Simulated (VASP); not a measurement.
The system is ZrS2.

```
Zr S
1.0
     1.83946    1.06201    5.98935
    -1.83946    1.06201    5.98935
     0.00000   -2.12402    5.98935
Zr S
1 2
Direct
  0.00000 0.00000 0.00000
  0.25323 0.25323 0.25323
  0.74677 0.74677 0.74677
```

Program: VASP 6.6.1. Alike in all runs: task single point; no spin polarisation; cell as given; k mesh 4 × 4 × 4; smearing gaussian 0.01 eV.

Q: Order these runs on this cell by their pressure, lowest first.
A. level r2SCAN; potentials or basis VASP PAW PBE potentials, release 64 (Zr_sv, S); cutoff (eV) 550
B. level PBEsol; potentials or basis VASP PAW PBE potentials, release 64 (Zr_sv, S); cutoff (eV) 500
C. level LDA; potentials or basis VASP PAW LDA potentials, release 64 (Zr_sv, S); cutoff (eV) 500

A: C (-3.5 GPa), B (-1.5 GPa), A (1.1 GPa).

Caveats: all runs use coarse meshes; the PAW data sets were made with another functional, which shifts forces and pressure a little (at least some runs).

Timing: 3 timed runs behind this (inputs of 3 atoms) took 30 s to 3.3 min of wall time each, on one MPI rank of Intel Xeon Platinum 8259CL (Skylake/Cascade Lake). The hosts were shared with other jobs, which can slow a run.
